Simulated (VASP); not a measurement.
# BaAgF3 (Pm-3m) in VASP: vibrations by perturbation theory with PBE

Aim: the vibrations by perturbation theory of BaAgF3 with PBE.

Program: VASP 6.6.1. These are calculated values, not measurements. Logs are shortened: lines on timing, memory, paths and dates and some standing lists are left out, and cuts for length are marked.

### Step 1. The cell of the first run

It takes space group Pm-3m (No. 221, cubic). The conventional cell has a = 4.579 Å, b = 4.579 Å, c = 4.579 Å, α = 90.00°, β = 90.00°, γ = 90.00°. Within 4.3 Å of Ba (site symmetry m-3m) lie 12 F at 3.24 Å and 8 Ag at 3.97 Å. Ag (site symmetry m-3m) has 6 F at 2.29 Å within 3.0 Å. Within 3.0 Å of F (site symmetry 4/mmm) lie 2 Ag at 2.29 Å.

### Step 2. Vibrations by perturbation theory, PBE

Input file INCAR:

```
PREC = Accurate
ENCUT = 520
EDIFF = 1E-8
ISMEAR = 0
SIGMA = 0.01
LREAL = False
LASPH = True
NELM = 80
ALGO = Normal
ISIF = 2
LWAVE = False
LCHARG = False
GGA = PE
IBRION = 8
NSW = 1
LEPSILON = True
```

Input file KPOINTS:

```
Automatic mesh
0
Gamma
  8 8 8
```

Input file POSCAR:

```
BaAgF3
1.0
    4.5791502339      0.0000000000      0.0000000000
    0.0000000000      4.5791502339      0.0000000000
    0.0000000000      0.0000000000      4.5791502339
Ba Ag F
1 1 3
Direct
    0.0000000000      0.0000000000      0.0000000000
    0.5000000000      0.5000000000      0.5000000000
    0.0000000000      0.5000000000      0.5000000000
    0.5000000000      0.5000000000      0.0000000000
    0.5000000000      0.0000000000      0.5000000000
```

Potentials or basis: VASP PAW PBE potentials, release 64 (Ba_sv, Ag, F).

Launch:

```bash
cat potpaw_PBE.64/Ba_sv/POTCAR potpaw_PBE.64/Ag/POTCAR potpaw_PBE.64/F/POTCAR > POTCAR
mpirun -np 1 vasp_std > vasp.out
```

OUTCAR:

```text
PREC = Accurate
   ENCUT = 520
   EDIFF = 1E-8
   ISMEAR = 0
   LREAL = False
   LASPH = True
   NELM = 80
   ISIF = 2
   GGA = PE
   IBRION = 8
   NSW = 1
   LEPSILON = True

 ion  position               nearest neighbor table
   1  0.000  0.000  0.000-   3 3.24   4 3.24   5 3.24   3 3.24   5 3.24   3 3.24   4 3.24   3 3.24
                             4 3.24   5 3.24   5 3.24   4 3.24   2 3.97   2 3.97   2 3.97   2 3.97
   2  0.500  0.500  0.500-   3 2.29   4 2.29   5 2.29   4 2.29   5 2.29   3 2.29   1 3.97   1 3.97
                             1 3.97   1 3.97   1 3.97   1 3.97   1 3.97   1 3.97
   3  0.000  0.500  0.500-   2 2.29   2 2.29   1 3.24   1 3.24   1 3.24   1 3.24
   4  0.500  0.500  0.000-   2 2.29   2 2.29   1 3.24   1 3.24   1 3.24   1 3.24
   5  0.500  0.000  0.500-   2 2.29   2 2.29   1 3.24   1 3.24   1 3.24   1 3.24

  LATTYP: Found a simple cubic cell.
 ALAT       =     4.5791502339

  Lattice vectors:

 A1 = (   4.5791502339,   0.0000000000,   0.0000000000)
 A2 = (   0.0000000000,   4.5791502339,   0.0000000000)
 A3 = (   0.0000000000,   0.0000000000,   4.5791502339)

Analysis of symmetry for initial positions (statically):
=====================================================================
 Subroutine PRICEL returns:
 Original cell was already a primitive cell.

 Routine SETGRP: Setting up the symmetry group for a
 simple cubic supercell.

 Subroutine GETGRP returns: Found 48 space group operations
 (whereof 48 operations were pure point group operations)
 out of a pool of 48 trial point group operations.

The static configuration has the point symmetry O_h .

[... 981 lines left out ...]
  x     0.00000     0.00000     0.00000     0.00000     0.00000     0.00000
  y     0.00000     0.00000     0.00000     0.00000     0.00000     0.00000
  z     0.00000     0.00000     0.00000     0.00000     0.00000     0.00000

 SECOND DERIVATIVES (NOT SYMMETRIZED)
 ------------------------------------
               1X          1Y          1Z          2X          2Y          2Z          3X          3Y          3Z          4X          4Y          4Z          5X          5Y          5Z
  1X     1.222064    0.000000   -0.000000    0.589132    0.000000    0.000000    0.199135   -0.000000    0.000000   -1.005165   -0.000000   -0.000000   -1.005165   -0.000000    0.000000
  1Y     0.000000    1.222064    0.000000    0.000000    0.589132    0.000000   -0.000000   -1.005165    0.000000   -0.000000   -1.005165    0.000000    0.000000    0.199135   -0.000000
  1Z     0.000000    0.000000    1.222064   -0.000000   -0.000000    0.589132   -0.000000   -0.000000   -1.005165    0.000000    0.000000    0.199135   -0.000000   -0.000000   -1.005165
  2X     0.585179    0.000000    0.000000   -7.040261   -0.000000    0.000000    8.292920    0.000000    0.000000   -0.918919   -0.000000    0.000000   -0.918919   -0.000000    0.000000
  2Y     0.000000    0.585179   -0.000000    0.000000   -7.040261   -0.000000   -0.000000   -0.918919    0.000000   -0.000000   -0.918919   -0.000000    0.000000    8.292920    0.000000
  2Z     0.000000    0.000000    0.585179   -0.000000   -0.000000   -7.040261   -0.000000   -0.000000   -0.918919   -0.000000   -0.000000    8.292920   -0.000000   -0.000000   -0.918919
  3X     0.200012    0.000000   -0.000000    8.297431    0.000000   -0.000000   -9.802664   -0.000000   -0.000000    0.652610   -0.000000    0.000000    0.652610    0.000000    0.000000
  3Y     0.000000   -1.003281    0.000000    0.000000   -0.916438    0.000000    0.000000    1.526418    0.000000    0.000000   -0.261291    0.000000    0.000000    0.654593    0.000000
  3Z     0.000000    0.000000   -1.003281    0.000000    0.000000   -0.916438    0.000000    0.000000    1.526418    0.000000    0.000000    0.654593    0.000000    0.000000   -0.261291
  4X    -1.003281    0.000000    0.000000   -0.916438    0.000000    0.000000    0.654593    0.000000    0.000000    1.526418    0.000000    0.000000   -0.261291    0.000000    0.000000
  4Y     0.000000   -1.003281    0.000000    0.000000   -0.916438    0.000000    0.000000   -0.261291    0.000000    0.000000    1.526418    0.000000    0.000000    0.654593    0.000000
  4Z    -0.000000   -0.000000    0.200012   -0.000000   -0.000000    8.297431    0.000000    0.000000    0.652610    0.000000   -0.000000   -9.802664    0.000000    0.000000    0.652610
  5X    -1.003281    0.000000    0.000000   -0.916438    0.000000    0.000000    0.654593    0.000000    0.000000   -0.261291    0.000000    0.000000    1.526418    0.000000    0.000000
  5Y     0.000000    0.200012   -0.000000    0.000000    8.297431   -0.000000    0.000000    0.652610    0.000000   -0.000000    0.652610    0.000000   -0.000000   -9.802664   -0.000000
  5Z     0.000000    0.000000   -1.003281    0.000000    0.000000   -0.916438    0.000000    0.000000   -0.261291    0.000000    0.000000    0.654593    0.000000    0.000000    1.526418

 Eigenvectors and eigenvalues of the dynamical matrix
 ----------------------------------------------------

   1 f  =   11.965622 THz    75.182223 2PiTHz  399.130203 cm-1    49.485816 meV
             X         Y         Z           dx          dy          dz
      0.000000  0.000000  0.000000    -0.007422   -0.000098    0.000000
      2.289575  2.289575  2.289575    -0.334900   -0.004440    0.000000
      0.000000  2.289575  2.289575     0.938289   -0.000797   -0.000000
      2.289575  2.289575  0.000000    -0.060108   -0.000797    0.000000
      2.289575  0.000000  2.289575    -0.060108    0.012439   -0.000000
[... 105 lines left out ...]
  15 f/i=    4.795625 THz    30.131800 2PiTHz  159.964828 cm-1    19.833102 meV
             X         Y         Z           dx          dy          dz
      0.000000  0.000000  0.000000     0.000000   -0.000000   -0.000000
      2.289575  2.289575  2.289575     0.000000   -0.000000   -0.000000
      0.000000  2.289575  2.289575    -0.000000    0.018807    0.259104
      2.289575  2.289575  0.000000    -0.657656   -0.018807    0.000000
      2.289575  0.000000  2.289575     0.657656   -0.000000   -0.259104

--------------------------------------------------------------------------------------------------------

 MACROSCOPIC STATIC DIELECTRIC TENSOR IONIC CONTRIBUTION
 ------------------------------------------------------
           8.007012     0.000000     0.000000
           0.000000     8.007012    -0.000000
           0.000000    -0.000000     8.007012
 ------------------------------------------------------

 ELASTIC MODULI CONTR FROM IONIC RELAXATION (kBar)
 Direction    XX          YY          ZZ          XY          YZ          ZX
 --------------------------------------------------------------------------------
 XX           0.0000      0.0000      0.0000      0.0000      0.0000      0.0000
 YY           0.0000      0.0000      0.0000      0.0000      0.0000      0.0000
 ZZ           0.0000      0.0000      0.0000      0.0000      0.0000      0.0000
 XY           0.0000      0.0000      0.0000      0.0000      0.0000      0.0000
 YZ           0.0000      0.0000      0.0000      0.0000      0.0000      0.0000
 ZX           0.0000      0.0000      0.0000      0.0000      0.0000      0.0000
 --------------------------------------------------------------------------------

 PIEZOELECTRIC TENSOR IONIC CONTR  for field in x, y, z        (C/m^2)
          XX          YY          ZZ          XY          YZ          ZX
  --------------------------------------------------------------------------------
  x     0.00000     0.00000     0.00000     0.00000     0.00000     0.00000
  y     0.00000     0.00000     0.00000     0.00000     0.00000     0.00000
  z     0.00000     0.00000     0.00000     0.00000     0.00000     0.00000
```

OSZICAR:

```text
N       E                     dE             d eps       ncg     rms          rms(c)
DAV:   1     0.312283397411E+03    0.31228E+03   -0.22604E+04  1750   0.159E+03
DAV:   2    -0.466112588274E+01   -0.31694E+03   -0.31232E+03  2112   0.343E+02
DAV:   3    -0.241068712172E+02   -0.19446E+02   -0.19359E+02  2218   0.937E+01
DAV:   4    -0.244826396041E+02   -0.37577E+00   -0.37556E+00  2353   0.111E+01
[... 232 lines left out ...]
RMM:  10    -0.541390983503E+00   -0.62917E-06   -0.11387E-07 13898   0.314E-04    0.242E-05
RMM:  11    -0.541391029851E+00   -0.46348E-07   -0.11114E-07 14091   0.245E-04    0.208E-05
RMM:  12    -0.541391063741E+00   -0.33890E-07   -0.90960E-08 13028   0.238E-04    0.603E-06
RMM:  13    -0.541391064301E+00   -0.55940E-09   -0.72360E-08 13515   0.223E-04    0.896E-07
 Linear response finished
```

Run time: 59 min. Hardware: 1 thread of Intel Xeon 8259CL, shared host; peak memory 0.8 GiB.

What came out:

```
Electronic dielectric tensor (diagonal)                 : 3.10
Born charges (mean of the diagonal)                     : Ba +2.68; Ag +1.24; F -1.31 e
Highest phonon frequency at Γ, LO-TO splitting left out : 399 cm⁻¹
Most unstable mode                                      : 160i cm⁻¹
```

Phonon frequencies in cm⁻¹ (negative: imaginary):
```
              q point                                               frequencies
(0.000, 0.000, 0.000)  -160 -160 -160 -151 -151 -151 0 0 0 30 30 30 399 399 399
```

Electronic dielectric tensor:
```
3.10 0.00 0.00
0.00 3.10 0.00
0.00 0.00 3.10
```

Born effective charge tensors (e):
atom 1, Ba
```
2.68 0.00 0.00
0.00 2.68 0.00
0.00 0.00 2.68
```
atom 2, Ag
```
1.24 0.00 0.00
0.00 1.24 0.00
0.00 0.00 1.24
```
atom 3, F
```
-1.65  0.00  0.00
 0.00 -1.14  0.00
 0.00  0.00 -1.14
```
atom 4, F
```
-1.14  0.00  0.00
 0.00 -1.14  0.00
 0.00  0.00 -1.65
```
atom 5, F
```
-1.14  0.00  0.00
 0.00 -1.65  0.00
 0.00  0.00 -1.14
```

Caveat: some modes are imaginary; spin-orbit coupling is left out, which moves the levels of the heavy elements.
